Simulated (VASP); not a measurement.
# WSe2 in VASP: relaxation of cell and atoms with PBE

Aim: the relaxation of cell and atoms of WSe2 with PBE.

All numbers are computed with VASP 6.6.1; they aren't measurements. Logs are shortened: lines on timing, memory, paths and dates and some standing lists are left out, and cuts for length are marked.

**1. The cell of the first run**

The cell holds a slab with vacuum, 9 atoms: a = 3.318 Å, b = 3.318 Å, c = 29.739 Å, α = 90.00°, β = 90.00°, γ = 120.00°.

**2. Relaxation of cell and atoms, PBE**

INCAR

```
SYSTEM = WSe2
PREC     = Accurate       ! precision mode
ENCUT    = 600            ! plane-wave cutoff, eV
EDIFF    = 1E-6           ! SCF threshold, eV
ISMEAR   = 0              ! smearing method
SIGMA    = 0.02           ! smearing width, eV
LREAL    = .False.        ! projectors in reciprocal space
LASPH    = .True.         ! aspherical terms in the spheres
NELM     = 80             ! most SCF steps
ALGO     = Normal         ! electronic algorithm
ISIF     = 3              ! what is computed and relaxed
LWAVE    = .False.        ! write WAVECAR
LCHARG   = .False.        ! write CHGCAR
GGA      = PE             ! functional
IBRION   = 2              ! ionic algorithm
NSW      = 100            ! ionic steps
EDIFFG   = -0.01          ! ionic threshold
```

KPOINTS

```
regular mesh
0
Gamma
  12 12 1
  0 0 0
```

POSCAR

```
WSe2
1.0
    3.3181158941      0.0000000000      0.0000000000
   -1.6590579470      2.8735726570      0.0000000000
    0.0000000000      0.0000000000     29.7394474100
W Se
3 6
Direct
    0.6666666700      0.3333333300      0.0000000000
    0.3333333300      0.6666666700      0.7704474400
    0.3333333300      0.6666666700      0.2295525600
    0.3333333300      0.6666666700      0.0559251100
    0.6666666700      0.3333333300      0.8263670200
    0.6666666700      0.3333333300      0.2854460400
    0.3333333300      0.6666666700      0.9440748900
    0.6666666700      0.3333333300      0.7145539600
    0.6666666700      0.3333333300      0.1736329800
```

Potentials or basis: VASP PAW PBE potentials, release 64 (W_sv, Se).

On the command line:

```bash
> cat potpaw_PBE.64/W_sv/POTCAR potpaw_PBE.64/Se/POTCAR > POTCAR
> mpirun -np 1 vasp_std > vasp.out
```

OUTCAR:

```text
SYSTEM = WSe2
   PREC = Accurate
   ENCUT = 600
   EDIFF = 1E-6
   ISMEAR = 0
   LREAL = .False.
   LASPH = .True.
   NELM = 80
   ISIF = 3
   GGA = PE
   IBRION = 2
   NSW = 100
   EDIFFG = -0.01

 ion  position               nearest neighbor table
   1  0.667  0.333  0.000-   4 2.54   7 2.54   4 2.54   7 2.54   4 2.54   7 2.54
   2  0.333  0.667  0.770-   8 2.54   8 2.54   8 2.54   5 2.54   5 2.54   5 2.54
   3  0.333  0.667  0.230-   6 2.54   6 2.54   6 2.54   9 2.54   9 2.54   9 2.54
   4  0.333  0.667  0.056-   1 2.54   1 2.54   1 2.54
   5  0.667  0.333  0.826-   2 2.54   2 2.54   2 2.54
   6  0.667  0.333  0.285-   3 2.54   3 2.54   3 2.54
   7  0.333  0.667  0.944-   1 2.54   1 2.54   1 2.54
   8  0.667  0.333  0.715-   2 2.54   2 2.54   2 2.54
   9  0.667  0.333  0.174-   3 2.54   3 2.54   3 2.54

  LATTYP: Found a hexagonal cell.
 ALAT       =     3.3181158941
 C/A-ratio  =     8.9627512598

  Lattice vectors:

 A1 = (   3.3181158941,   0.0000000000,   0.0000000000)
 A2 = (  -1.6590579470,   2.8735726570,   0.0000000000)
 A3 = (   0.0000000000,   0.0000000000,  29.7394474100)

Analysis of symmetry for initial positions (statically):
=====================================================================
 Subroutine PRICEL returns:
 Original cell was already a primitive cell.

 Routine SETGRP: Setting up the symmetry group for a
 hexagonal supercell.

 Subroutine GETGRP returns: Found 12 space group operations
 (whereof 12 operations were pure point group operations)
 out of a pool of 24 trial point group operations.

The static configuration has the point symmetry D_3h.

Analysis of symmetry for dynamics (positions and initial velocities):
=====================================================================
 Subroutine PRICEL returns:
 Original cell was already a primitive cell.

 Routine SETGRP: Setting up the symmetry group for a
 hexagonal supercell.

 Subroutine GETGRP returns: Found 12 space group operations
 (whereof 12 operations were pure point group operations)
 out of a pool of 24 trial point group operations.

The dynamic configuration has the point symmetry D_3h.

 Subroutine INISYM returns: Found 12 space group operations
 (whereof 12 operations are pure point group operations),
 and found     1 'primitive' translations

----------------------------------------------------------------------------------------

                                     Primitive cell

  volume of cell :     283.5611

  direct lattice vectors                    reciprocal lattice vectors
     3.318115894  0.000000000  0.000000000     0.301375851  0.173999428  0.000000000
    -1.659057947  2.873572657  0.000000000     0.000000000  0.347998857  0.000000000
     0.000000000  0.000000000 29.739447410     0.000000000  0.000000000  0.033625373

  length of vectors
     3.318115894  3.318115894 29.739447410     0.347998857  0.347998857  0.033625373

  position of ions in fractional coordinates (direct lattice)
     0.666666670  0.333333330  0.000000000
     0.333333330  0.666666670  0.770447440
     0.333333330  0.666666670  0.229552560
     0.333333330  0.666666670  0.055925110
     0.666666670  0.333333330  0.826367020
     0.666666670  0.333333330  0.285446040
     0.333333330  0.666666670  0.944074890
     0.666666670  0.333333330  0.714553960
     0.666666670  0.333333330  0.173632980

  ion indices of the primitive-cell ions
   primitive index   ion index
                 1           1
                 2           2
                 3           3
                 4           4
                 5           5
                 6           6
                 7           7
                 8           8
                 9           9

----------------------------------------------------------------------------------------

 KPOINTS: regular mesh

Automatic generation of k-mesh.
 Grid dimensions read from file:
 generate k-points for:   12   12    1

 Generating k-lattice:

  Cartesian coordinates                     Fractional coordinates (reciprocal lattice)
     0.025114654  0.014499952  0.000000000     0.083333333  0.000000000  0.000000000
     0.000000000  0.028999905  0.000000000     0.000000000  0.083333333  0.000000000
     0.000000000  0.000000000  0.033625373     0.000000000  0.000000000  1.000000000

  Length of vectors
     0.028999905  0.028999905  0.033625373

  Shift w.r.t. Gamma in fractional coordinates (k-lattice)
     0.000000000  0.000000000  0.000000000

 Subroutine IBZKPT returns following result:
 ===========================================

 Found     19 irreducible k-points:

 Following reciprocal coordinates:
            Coordinates               Weight
  0.000000  0.000000  0.000000      1.000000
  0.083333  0.000000  0.000000      6.000000
  0.166667 -0.000000  0.000000      6.000000
  0.250000  0.000000  0.000000      6.000000
  0.333333  0.000000  0.000000      6.000000
  0.416667  0.000000  0.000000      6.000000
[... 11 lines left out ...]
  0.333333  0.250000  0.000000     12.000000
  0.333333  0.333333  0.000000      2.000000
   k-points           NKPTS =     19   k-points in BZ     NKDIM =     19   number of bands    NBANDS=     46
   number of dos      NEDOS =    301   number of ions     NIONS =      9
   total plane-waves  NPLWV = 188160
   dimension x,y,z NGX =    28 NGY =   28 NGZ =  240
   dimension x,y,z NGXF=    56 NGYF=   56 NGZF=  480
   ions per type =               3   6
   NGX,Y,Z   is equivalent  to a cutoff of  14.03, 14.03, 13.42 a.u.
   NGXF,Y,Z  is equivalent  to a cutoff of  28.06, 28.06, 26.83 a.u.
 SYSTEM =  WSe2
   PREC   = accura    normal or accurate (medium, high low for compatibility)
   ISTART =      0    job   : 0-new  1-cont  2-samecut
   ICHARG =      2    charge: 1-file 2-atom 10-const
   ISPIN  =      1    spin polarized calculation?
   LNONCOLLINEAR =      F non collinear calculations
   LSORBIT =      F    spin-orbit coupling
   LASPH  =      T    aspherical Exc in radial PAW
   ENCUT  =  600.0 eV  44.10 Ry    6.64 a.u.   6.63  6.63 59.40*2*pi/ulx,y,z
   NELM   =     80;   NELMIN=  2; NELMDL= -5     # of ELM steps
   EDIFF  = 0.1E-05   stopping-criterion for ELM
   LREAL  =      F    real-space projection
   EDIFFG = -.1E-01   stopping-criterion for IOM
   NSW    =    100    number of steps for IOM
   IBRION =      2    ionic relax: 0-MD 1-quasi-New 2-CG
   NFREE  =      1    steps in history (QN), initial steepest desc. (CG)
   ISIF   =      3    stress and relaxation
   ISYM   =      2    0-nonsym 1-usesym 2-fastsym
   POTIM  = 0.5000    time-step for ionic-motion
   TEBEG  =    0.0;   TEEND  =   0.0 temperature during run
   PSTRESS=    0.0 pullay stress
   NELECT =      78.0000    total number of electrons
   NUPDOWN=      -1.0000    fix difference up-down
   EMIN   =  10.00;   EMAX   =-10.00  energy-range for DOS
   EFERMI =   0.00;   METHOD = LEGACY
   ISMEAR =     0;   SIGMA  =   0.02  broadening in eV -4-tet -1-fermi 0-gaus
   EFERMI_NEDOS =   21; number of points for ismear=-14 and -15
   IALGO  =     38    algorithm
   IMIX   =      4    mixing-type and parameters
     AMIX     =   0.40;   BMIX     =  1.00
     AMIX_MAG =   1.60;   BMIX_MAG =  1.00
  volume/ion in A,a.u.               =      31.51       212.62
  Fermi-wavevector in a.u.,A,eV,Ry     =   1.064692  2.011977 15.423155  1.133570
  Thomas-Fermi vector in A             =   2.200219
   LORBIT       =      0    0 simple, 1 ext, 2 COOP (PROOUT), +10 PAW based schemes
   GGA     = PE    functional components
   LHFCALC =     F    Hartree Fock is set to
   AEXX    =    0.0000 exact exchange contribution
   IVDW    =     0    specifies the selected vdW correction
   LEPSILON=     F    determine dielectric tensor
   LRPA    =     F    only Hartree local field effects (RPA)
 conjugate gradient relaxation of ions
 non-spin polarized calculation
 Gauss-broadening in eV      SIGMA  =   0.02
  energy-cutoff  :      600.00
  volume of cell :      283.56
 maximum number of plane-waves:      9551
 NGX is ok and might be reduce to    28

--------------------------------------- Ionic step        1  -------------------------------------------

 number of electron      78.0000001 magnetization

 Free energy of the ion-electron system (eV)
  ---------------------------------------------------
  ext. energy  EPLUGINS =         0.00000000
  ---------------------------------------------------
  free energy    TOTEN  =       -64.83805497 eV

  energy without entropy =      -64.83805497  energy(sigma->0) =      -64.83805497

------------------------ aborting loop because EDIFF is reached ----------------------------------------

  FORCE on cell =-STRESS in cart. coord.  units (eV):
  Direction    XX          YY          ZZ          XY          YZ          ZX
  --------------------------------------------------------------------------------------
  -------------------------------------------------------------------------------------
  Total        1.6618596      1.6618596      3.7320381      0.0000000      0.0000000      0.0000000
  in kB        9.3898420      9.3898420     21.0867682      0.0000000      0.0000000      0.0000000
  external PRESSURE =      13.2888174 kB  Pullay stress =       0.0000000 kB
[... 110 lines left out ...]
  FREE ENERGIE OF THE ION-ELECTRON SYSTEM (eV)
  ---------------------------------------------------
  free  energy   TOTEN  =       -64.8591201099 eV

  energy  without entropy=      -64.8591201099  energy(sigma->0) =      -64.85912011

[... ionic steps 4 to 28 ...]

--------------------------------------- Ionic step       29  -------------------------------------------

 number of electron      77.9999993 magnetization

------------------------ aborting loop because EDIFF is reached ----------------------------------------

  FORCE on cell =-STRESS in cart. coord.  units (eV):
  Direction    XX          YY          ZZ          XY          YZ          ZX
  --------------------------------------------------------------------------------------
  -------------------------------------------------------------------------------------
  Total       -0.0020147     -0.0020147      0.0056581     -0.0000000      0.0000000     -0.0000000
  in kB       -0.0104799     -0.0104799      0.0294322     -0.0000000      0.0000000     -0.0000000
  external PRESSURE =       0.0028241 kB  Pullay stress =       0.0000000 kB
[... 71 lines left out ...]
  energy  without entropy=      -64.8790371527  energy(sigma->0) =      -64.87903715

--------------------------------------- Ionic step       31  -------------------------------------------

 number of electron      77.9999993 magnetization

 Free energy of the ion-electron system (eV)
  ---------------------------------------------------
  ext. energy  EPLUGINS =         0.00000000
  ---------------------------------------------------
  free energy    TOTEN  =       -64.87906075 eV

  energy without entropy =      -64.87906075  energy(sigma->0) =      -64.87906075

 E-fermi :   1.6162     XC(G=0):  -6.9457

 val. band max:        1.4753592031   @ k =   0.3333   0.3333   0.0000
 cond. band min:       2.9783055029   @ k =   0.1667   0.1667   0.0000
 fundamental gap:      1.5029462999
 Fermi energy:         1.6162259975

 k-point     1 :       0.0000    0.0000    0.0000
  band No.  band energies     occupation
      1     -72.6316      2.00000
      2     -72.6309      2.00000
      3     -72.6309      2.00000
      4     -36.8483      2.00000
      5     -36.8475      2.00000
      6     -36.8475      2.00000
[... 956 lines left out ...]
  FREE ENERGIE OF THE ION-ELECTRON SYSTEM (eV)
  ---------------------------------------------------
  free  energy   TOTEN  =       -64.8790607499 eV

  energy  without entropy=      -64.8790607499  energy(sigma->0) =      -64.87906075

 reached required accuracy - stopping structural energy minimisation
```

Wall time 88 min (1 thread of Intel Xeon 6975P-C (Granite Rapids), shared host); peak memory 0.66 GiB.

What came out:

```yaml
Free_energy: -64.8791 eV
Relaxed_cell: a = 3.323 Å, b = 3.323 Å, c = 32.212 Å, α = 90.00°, β = 90.00°, γ = 120.00°
Space_group_after_relaxing_to_0.1_Å: P-6m2 (No. 187)
Energy_gained_by_relaxing: 4.6 meV/atom
Ionic_steps: 31
Band_gap_on_the_k_mesh: 1.50 eV (least direct gap 1.52 eV)
```

Forces on the atoms (eV/Å):
```
W    0.000  0.000  0.000
W    0.000  0.000  0.001
W    0.000  0.000 -0.001
Se   0.000  0.000  0.000
Se   0.000  0.000 -0.002
Se   0.000  0.000  0.003
Se   0.000  0.000  0.000
Se   0.000  0.000 -0.003
Se   0.000  0.000  0.002
```

Step by step:
```tsv
step	energy change (eV)	largest force (eV/Å)	pressure (GPa)	volume (Å³)
1	0.0000	0.3360	1.33	283.56
2	0.0671	0.6666	-2.64	294.41
3	-0.0211	0.0374	-0.06	287.05
4	-0.0211	0.0310	-0.05	286.98
5	-0.0222	0.0483	0.04	286.78
6	-0.0225	0.0619	0.09	286.62
7	-0.0235	0.0760	0.04	287.23
8	-0.0260	0.1171	-0.09	289.06
9	-0.0285	0.1966	-0.34	292.71
10	-0.0288	0.1933	-0.33	292.79
11	-0.0295	0.1837	-0.30	293.03
12	-0.0310	0.1638	-0.23	293.52
13	-0.0334	0.1242	-0.10	294.49
14	-0.0362	0.0427	0.18	296.44
15	-0.0330	0.2177	0.76	300.31
16	-0.0364	0.0899	0.34	297.40
17	-0.0376	0.0818	0.28	298.97
18	-0.0399	0.0627	0.14	303.71
19	-0.0385	0.1162	-0.07	313.25
20	-0.0400	0.0778	0.08	307.34
21	-0.0407	0.0156	-0.08	308.17
22	-0.0407	0.0125	-0.11	308.36
23	-0.0407	0.0101	-0.10	308.29
24	-0.0409	0.0110	-0.03	308.10
25	-0.0410	0.0192	-0.02	308.03
26	-0.0409	0.0348	0.03	307.88
27	-0.0410	0.0246	0.01	307.97
28	-0.0410	0.0217	0.00	308.00
29	-0.0410	0.0209	0.00	308.00
30	-0.0410	0.0202	0.00	308.02
31	-0.0410	0.0029	0.00	307.98
```

Final structure:
```
CELL_PARAMETERS angstrom
3.32270 0.00000 0.00000
-1.66135 2.87755 0.00000
0.00000 0.00000 32.21166
ATOMIC_POSITIONS crystal
W 0.66667 0.33333 0.00000
W 0.33333 0.66667 0.76889
W 0.33333 0.66667 0.23111
Se 0.33333 0.66667 0.05216
Se 0.66667 0.33333 0.82105
Se 0.66667 0.33333 0.28326
Se 0.33333 0.66667 0.94784
Se 0.66667 0.33333 0.71674
Se 0.66667 0.33333 0.17895
```

Caveat: there is no dipole correction, which matters where the two faces differ; the relaxation moved the vacuum too, so the length across it says nothing of the material; spin-orbit coupling is left out, which moves the levels of the heavy elements.
